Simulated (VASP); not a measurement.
Wanted: the native input for a VASP 6.6.1 run.

```
Task                   : relaxation of cell and atoms
Functional             : PBEsol
Potentials or basis    : VASP PAW PBE potentials, release 64 (Be)
Cutoff                 : 600 eV
k mesh                 : 25 × 25 × 14
Occupations            : fermi-dirac, width 0.05 eV
Spin                   : no spin polarisation
Dipole correction      : no
Further INCAR settings : ALGO = Normal; EDIFF = 1e-06; IBRION = 2; EDIFFG = -0.003; NSW = 100; ISIF = 3
```

The structure of Be lies in POSCAR:

```
Be
1.0
    2.2866000000      0.0000000000      0.0000000000
   -1.1433000000      1.9802536883      0.0000000000
    0.0000000000      0.0000000000      3.5833000000
Be
2
Direct
    0.3333333333      0.6666666667      0.2500000000
    0.6666666667      0.3333333333      0.7500000000
```

The input as run:

INCAR

```
PREC = Accurate
ENCUT = 600
EDIFF = 1E-6
ISMEAR = -1
SIGMA = 0.05
LREAL = False
LASPH = True
NELM = 60
ALGO = Normal
ISIF = 3
LWAVE = False
LCHARG = False
GGA = PS
IBRION = 2
NSW = 100
EDIFFG = -0.003
```

KPOINTS

```
regular mesh
0
Gamma
  25 25 14
```

Potentials or basis: VASP PAW PBE potentials, release 64 (Be).

The run is started by

```console
$ cat potpaw_PBE.64/Be/POTCAR > POTCAR
$ mpirun -np 1 vasp_std > vasp.out
```

Results of the run:

```yaml
Relaxed_volume: 7.86 Å³/atom
Relaxed_cell: a = 2.256 Å, b = 2.256 Å, c = 3.564 Å, α = 90.00°, β = 90.00°, γ = 120.00°
Space_group_after_relaxing_to_0.1_Å: P6_3/mmc (No. 194)
Energy_gained_by_relaxing: 3.3 meV/atom
Ionic_steps: 8
Pressure_after_relaxing: 0.0 GPa
Band_gap_on_the_k_mesh: zero (bands 2 and 3 overlap by 1.79 eV)
```

Caveat: the PAW data sets were made with another functional, which shifts forces and pressure a little.

Wall time 68 s on 1 thread of Intel(R) Xeon(R) Platinum 8488C (Sapphire Rapids) (shared host), peak memory 0.16 GiB.
